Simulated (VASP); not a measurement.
# Fe (P6_3/mmc) in VASP: settings compared

Aim: see how the results for Fe move with the level of theory and the settings. Levels: b88 exchange, pbe correlation. Tasks: single point.

Everything below comes from runs of VASP 6.6.1. Logs are shortened: lines on timing, memory, paths and dates and some standing lists are left out, and cuts for length are marked.

### 1 The cell of the first run

The structure is hexagonal, space group P6_3/mmc (No. 194). Conventional cell: a = 2.466 Å, b = 2.466 Å, c = 3.892 Å, α = 90.00°, β = 90.00°, γ = 120.00°. Within 3.2 Å of Fe (site symmetry -6m2) lie 12 Fe at 2.41 to 2.47 Å.

This isn't the form of Fe at room conditions, which is bcc.

### 2 Single point, b88 exchange, pbe correlation, collinear spin, ferromagnetic start

File INCAR:

```
SYSTEM = Fe
ALGO = Normal
EDIFF = 1E-6
ENCUT = 690
GGA = LIBXC
GGA_COMPAT = .FALSE.
ISIF = 2
ISMEAR = -1
ISPIN = 2
LASPH = .TRUE.
LCHARG = .TRUE.
LELF = .TRUE.
LIBXC1 = GGA_X_B88
LIBXC2 = GGA_C_PBE
LMAXMIX = 4
LORBIT = 11
LREAL = .FALSE.
LVHAR = .TRUE.
LWAVE = .FALSE.
MAGMOM = 3 3
NBANDS = 27
NELM = 200
PREC = Accurate
SIGMA = 0.05
```

File KPOINTS:

```
k-points
0
G
  12 12 7
  0 0 0
```

File POSCAR:

```
Fe
1.0
    2.4661896479      0.0000000000      0.0000000000
   -1.2330948240      2.1357828857      0.0000000000
    0.0000000000      0.0000000000      3.8924920371
Fe
2
Direct
    0.6666666667      0.3333333333      0.7500000000
    0.3333333333      0.6666666667      0.2500000000
```

Potentials or basis: VASP PAW PBE potentials, release 64 (Fe_sv).

Run with:

```bash
$ cat potpaw_PBE.64/Fe_sv/POTCAR > POTCAR
$ mpirun -np 1 vasp_std > vasp.out
```

OUTCAR:

```text
SYSTEM = Fe
   EDIFF = 1E-6
   ENCUT = 690
   GGA = LIBXC
   ISIF = 2
   ISMEAR = -1
   ISPIN = 2
   LASPH = .TRUE.
   LORBIT = 11
   LREAL = .FALSE.
   NELM = 200
   PREC = Accurate

 ion  position               nearest neighbor table
   1  0.667  0.333  0.750-   2 2.41   2 2.41   2 2.41   2 2.41   2 2.41   2 2.41
   2  0.333  0.667  0.250-   1 2.41   1 2.41   1 2.41   1 2.41   1 2.41   1 2.41

  LATTYP: Found a hexagonal cell.
 ALAT       =     2.4661896479
 C/A-ratio  =     1.5783425417

  Lattice vectors:

 A1 = (   2.4661896479,   0.0000000000,   0.0000000000)
 A2 = (  -1.2330948240,   2.1357828857,   0.0000000000)
 A3 = (   0.0000000000,   0.0000000000,   3.8924920371)

Analysis of symmetry for initial positions (statically):
=====================================================================
 Subroutine PRICEL returns:
 Original cell was already a primitive cell.

 Routine SETGRP: Setting up the symmetry group for a
 hexagonal supercell.

 Subroutine GETGRP returns: Found 24 space group operations
 (whereof 12 operations were pure point group operations)
 out of a pool of 24 trial point group operations.

The static configuration has the point symmetry D_3d.
 The point group associated with its full space group is D_6h.

Analysis of symmetry for dynamics (positions and initial velocities):
=====================================================================
 Subroutine PRICEL returns:
 Original cell was already a primitive cell.

 Routine SETGRP: Setting up the symmetry group for a
 hexagonal supercell.

 Subroutine GETGRP returns: Found 24 space group operations
 (whereof 12 operations were pure point group operations)
 out of a pool of 24 trial point group operations.

The dynamic configuration has the point symmetry D_3d.
 The point group associated with its full space group is D_6h.

Analysis of structural, dynamic, and magnetic symmetry:
=====================================================================
 Subroutine PRICEL returns:
 Original cell was already a primitive cell.

 Routine SETGRP: Setting up the symmetry group for a
 hexagonal supercell.

 Subroutine GETGRP returns: Found 24 space group operations
 (whereof 12 operations were pure point group operations)
 out of a pool of 24 trial point group operations.

The overall configuration has the point symmetry D_3d.
 The point group associated with its full space group is D_6h.

 Subroutine INISYM returns: Found 24 space group operations
 (whereof 12 operations are pure point group operations),
 and found     1 'primitive' translations

----------------------------------------------------------------------------------------

                                     Primitive cell

  volume of cell :      20.5027

  direct lattice vectors                    reciprocal lattice vectors
     2.466189648  0.000000000  0.000000000     0.405483820  0.234106193  0.000000000
    -1.233094824  2.135782886  0.000000000     0.000000000  0.468212386  0.000000000
     0.000000000  0.000000000  3.892492037     0.000000000  0.000000000  0.256904829

  length of vectors
     2.466189648  2.466189648  3.892492037     0.468212386  0.468212386  0.256904829

  position of ions in fractional coordinates (direct lattice)
     0.666666667  0.333333333  0.750000000
     0.333333333  0.666666667  0.250000000

  ion indices of the primitive-cell ions
   primitive index   ion index
                 1           1
                 2           2

----------------------------------------------------------------------------------------

 KPOINTS: k-points

Automatic generation of k-mesh.
 Grid dimensions read from file:
 generate k-points for:   12   12    7

 Generating k-lattice:

  Cartesian coordinates                     Fractional coordinates (reciprocal lattice)
     0.033790318  0.019508849  0.000000000     0.083333333  0.000000000  0.000000000
     0.000000000  0.039017699  0.000000000     0.000000000  0.083333333  0.000000000
     0.000000000  0.000000000  0.036700690     0.000000000  0.000000000  0.142857143

  Length of vectors
     0.039017699  0.039017699  0.036700690

  Shift w.r.t. Gamma in fractional coordinates (k-lattice)
     0.000000000  0.000000000  0.000000000

 Subroutine IBZKPT returns following result:
 ===========================================

 Found     76 irreducible k-points:

 Following reciprocal coordinates:
            Coordinates               Weight
  0.000000  0.000000  0.000000      1.000000
  0.083333  0.000000  0.000000      6.000000
  0.166667  0.000000  0.000000      6.000000
  0.250000  0.000000  0.000000      6.000000
  0.333333 -0.000000  0.000000      6.000000
  0.416667  0.000000  0.000000      6.000000
[... 16 lines left out ...]
  0.250000  0.000000  0.142857     12.000000
  0.333333 -0.000000  0.142857     12.000000
 [... further k-points ...]
   k-points           NKPTS =     76   k-points in BZ     NKDIM =     76   number of bands    NBANDS=     27
   number of dos      NEDOS =    301   number of ions     NIONS =      2
   total plane-waves  NPLWV =  20736
   dimension x,y,z NGX =    24 NGY =   24 NGZ =   36
   dimension x,y,z NGXF=    48 NGYF=   48 NGZF=   72
   ions per type =               2
   NGX,Y,Z   is equivalent  to a cutoff of  16.18, 16.18, 15.38 a.u.
   NGXF,Y,Z  is equivalent  to a cutoff of  32.36, 32.36, 30.75 a.u.
 SYSTEM =  Fe
   PREC   = accura    normal or accurate (medium, high low for compatibility)
   ISTART =      0    job   : 0-new  1-cont  2-samecut
   ICHARG =      2    charge: 1-file 2-atom 10-const
   ISPIN  =      2    spin polarized calculation?
   LNONCOLLINEAR =      F non collinear calculations
   LSORBIT =      F    spin-orbit coupling
   LASPH  =      T    aspherical Exc in radial PAW
   ENCUT  =  690.0 eV  50.71 Ry    7.12 a.u.   5.28  5.28  8.34*2*pi/ulx,y,z
   NELM   =    200;   NELMIN=  2; NELMDL= -5     # of ELM steps
   EDIFF  = 0.1E-05   stopping-criterion for ELM
   LREAL  =      F    real-space projection
   EDIFFG = 0.1E-04   stopping-criterion for IOM
   NSW    =      0    number of steps for IOM
   IBRION =     -1    ionic relax: 0-MD 1-quasi-New 2-CG
   NFREE  =      0    steps in history (QN), initial steepest desc. (CG)
   ISIF   =      2    stress and relaxation
   ISYM   =      2    0-nonsym 1-usesym 2-fastsym
   POTIM  = 0.5000    time-step for ionic-motion
   TEBEG  =    0.0;   TEEND  =   0.0 temperature during run
   PSTRESS=    0.0 pullay stress
   NELECT =      32.0000    total number of electrons
   NUPDOWN=      -1.0000    fix difference up-down
   EMIN   =  10.00;   EMAX   =-10.00  energy-range for DOS
   EFERMI =   0.00;   METHOD = LEGACY
   ISMEAR =    -1;   SIGMA  =   0.05  broadening in eV -4-tet -1-fermi 0-gaus
   EFERMI_NEDOS =   21; number of points for ismear=-14 and -15
   IALGO  =     38    algorithm
   IMIX   =      4    mixing-type and parameters
     AMIX     =   0.40;   BMIX     =  1.00
     AMIX_MAG =   1.60;   BMIX_MAG =  1.00
  volume/ion in A,a.u.               =      10.25        69.18
  Fermi-wavevector in a.u.,A,eV,Ry     =   1.898983  3.588557 49.064460  3.606136
  Thomas-Fermi vector in A             =   2.938424
   LORBIT       =     11    0 simple, 1 ext, 2 COOP (PROOUT), +10 PAW based schemes
   GGA     = LIBXC    functional components
   LHFCALC =     F    Hartree Fock is set to
   AEXX    =    0.0000 exact exchange contribution
   IVDW    =     0    specifies the selected vdW correction
   LEPSILON=     F    determine dielectric tensor
   LRPA    =     F    only Hartree local field effects (RPA)
 spin polarized calculation
  energy-cutoff  :      690.00
  volume of cell :       20.50
 maximum number of plane-waves:       856
 NGX is ok and might be reduce to    24

 number of electron      31.9999991 magnetization       0.0160631

 number of electron      31.9999991 magnetization      -0.0012082

 Free energy of the ion-electron system (eV)
  ---------------------------------------------------
  ext. energy  EPLUGINS =         0.00000000
  ---------------------------------------------------
  free energy    TOTEN  =       -16.37679139 eV

  energy without entropy =      -16.35619454  energy(sigma->0) =      -16.36649296

 E-fermi :  13.7887     XC(G=0): -14.4237

 val. band max:       13.7745040441   @ k =   0.3333   0.3333   0.2857
 cond. band min:      13.7950783087   @ k =   0.3333   0.2500   0.2857
 fundamental gap:      0.0205742646
 Fermi energy:        13.7886830229

 spin component 1

 k-point     1 :       0.0000    0.0000    0.0000
  band No.  band energies     occupation
      1     -73.4340      1.00000
      2     -73.3013      1.00000
      3     -39.8013      1.00000
      4     -39.2646      1.00000
      5     -39.2646      1.00000
      6     -39.1677      1.00000
[... 19 lines left out ...]
     26      39.5624      0.00000
     27      40.5677      0.00000
[... 661 lines left out ...]
 k-point    24 :       0.3333   -0.0000    0.1429
  band No.  band energies     occupation
      1     -73.3519      1.00000
      2     -73.2832      1.00000
      3     -39.6548      1.00000
      4     -39.5281      1.00000
      5     -39.4856      1.00000
      6     -39.3551      1.00000
[... 19 lines left out ...]
     26      37.1615      0.00000
     27      38.7293      0.00000

 [... further k-points ...]

 spin component 2

 k-point     1 :       0.0000    0.0000    0.0000
  band No.  band energies     occupation
      1     -73.4347      1.00000
      2     -73.3020      1.00000
      3     -39.8020      1.00000
      4     -39.2652      1.00000
      5     -39.2652      1.00000
      6     -39.1684      1.00000
[... 19 lines left out ...]
     26      39.5623      0.00000
     27      40.5674      0.00000
[... 661 lines left out ...]
 k-point    24 :       0.3333   -0.0000    0.1429
  band No.  band energies     occupation
      1     -73.3526      1.00000
      2     -73.2839      1.00000
      3     -39.6555      1.00000
      4     -39.5288      1.00000
      5     -39.4863      1.00000
      6     -39.3557      1.00000
[... 19 lines left out ...]
     26      37.1613      0.00000
     27      38.7290      0.00000

 [... further k-points ...]
[... 5 lines left out ...]
  --------------------------------------------------------------------------------------
  -------------------------------------------------------------------------------------
  Total       -0.5198586     -0.5198586     -0.3604403      0.0000000      0.0000000     -0.0000000
  in kB      -40.6241739    -40.6241739    -28.1664795      0.0000000      0.0000000     -0.0000000
  external PRESSURE =     -36.4716091 kB  Pullay stress =       0.0000000 kB

 VOLUME and BASIS-vectors are now :
 -----------------------------------------------------------------------------
  energy-cutoff  :      690.00
  volume of cell :       20.50
      direct lattice vectors                 reciprocal lattice vectors
     2.466189648  0.000000000  0.000000000     0.405483820  0.234106193  0.000000000
    -1.233094824  2.135782886  0.000000000     0.000000000  0.468212386  0.000000000
     0.000000000  0.000000000  3.892492037     0.000000000  0.000000000  0.256904829

 POSITION                                       TOTAL-FORCE (eV/Angst)
 -----------------------------------------------------------------------------------
      1.23309      0.71193      2.91937        -0.000000      0.000000      0.000000
     -0.00000      1.42386      0.97312         0.000000     -0.000000      0.000000
 -----------------------------------------------------------------------------------
    total drift:                                0.000000     -0.000000      0.000000

  FREE ENERGIE OF THE ION-ELECTRON SYSTEM (eV)
  ---------------------------------------------------
  free  energy   TOTEN  =       -16.3767913930 eV

  energy  without entropy=      -16.3561945359  energy(sigma->0) =      -16.36649296

 total charge

# of ion       s       p       d       tot
------------------------------------------
    1        2.205   6.054   5.548  13.807
    2        2.205   6.054   5.548  13.807
--------------------------------------------------
tot          4.411  12.107  11.095  27.613

 magnetization (x)

# of ion       s       p       d       tot
------------------------------------------
    1        0.000   0.000  -0.000  -0.000
    2        0.000   0.000  -0.000  -0.000
--------------------------------------------------
tot          0.000   0.000  -0.001  -0.001
```

It took 6.4 min on 1 thread of AMD EPYC, shared host; peak memory 0.19 GiB.

What came out:

```yaml
Free_energy: -16.3768 eV
Pressure: -3.6 GPa
Band_gap_on_the_k_mesh: zero (filled and empty bands overlap)
Net_moment: 0.00 μB per cell
Valence_electrons_inside_the_program's_atomic_spheres: Fe 13.81
```

Caveat: the cell stands under tension; the moments typed at the start vanished in this run; the PAW data sets were made with another functional, which shifts forces and pressure a little.

### 3 Single point, b88 exchange, pbe correlation, collinear spin, ferromagnetic start

This run uses another cell than the first one, of 10.05 Å³/atom.

File INCAR:

```
PREC = Accurate ; ENCUT = 690
EDIFF = 1E-6 ; ISMEAR = -1
SIGMA = 0.05 ; LREAL = F
LASPH = T ; NELM = 200
ALGO = Normal ; ISIF = 2
LWAVE = F ; LCHARG = F
ISPIN = 2 ; MAGMOM = 3 3
LORBIT = 11 ; LMAXMIX = 4
GGA = LIBXC ; LIBXC1 = GGA_X_B88
LIBXC2 = GGA_C_PBE ; NBANDS = 27
GGA_COMPAT = F
```

File KPOINTS:

```
regular mesh
0
Gamma
  12 12 7
```

File POSCAR:

```
Fe
1.0
    2.4502783040      0.0000000000      0.0000000000
   -1.2251391521      2.1220032576      0.0000000000
    0.0000000000      0.0000000000      3.8673784861
Fe
2
Direct
    0.6666666667      0.3333333333      0.7500000000
    0.3333333333      0.6666666667      0.2500000000
```

Potentials or basis: VASP PAW PBE potentials, release 64 (Fe_sv).

Run with:

```bash
$ cat potpaw_PBE.64/Fe_sv/POTCAR > POTCAR
$ mpirun -np 1 vasp_std > vasp.out
```

Run time: 49 s. Hardware: 1 thread of Intel Xeon 6975P-C (Granite Rapids), shared host; peak memory 0.22 GiB.

The run converged. Its results:

- Free energy: -16.3766 eV
- Pressure: 2.0 GPa
- Band gap on the k mesh: zero (filled and empty bands overlap)
- Net moment: 0.00 μB per cell
- Valence electrons inside the program's atomic spheres: Fe 13.82

Stress tensor (GPa, compression positive):
```
1.49 0.00 0.00
0.00 1.49 0.00
0.00 0.00 3.07
```

Levels at points of the mesh, in eV from the Fermi level:
Spin up:
| k point | band 14 | band 15 | band 16 | band 17 | band 18 | band 19 |
| --- | --- | --- | --- | --- | --- | --- |
| (0.00, 0.00, 0.00) | -1.23 | -1.23 | -0.89 | -0.89 | 0.47 | 0.72 |
| (0.50, 0.00, 0.00) | -1.58 | -1.11 | 0.82 | 1.05 | 1.10 | 2.70 |
Spin down:
```
           k point  band 14  band 15  band 16  band 17  band 18  band 19
(0.00, 0.00, 0.00)    -1.23    -1.23    -0.89    -0.89     0.47     0.72
(0.50, 0.00, 0.00)    -1.58    -1.11     0.82     1.05     1.10     2.70
```

Caveat: the moments typed at the start vanished in this run; the PAW data sets were made with another functional, which shifts forces and pressure a little.

The gap in the log of VASP goes by the Fermi energy; the results here count the filled bands.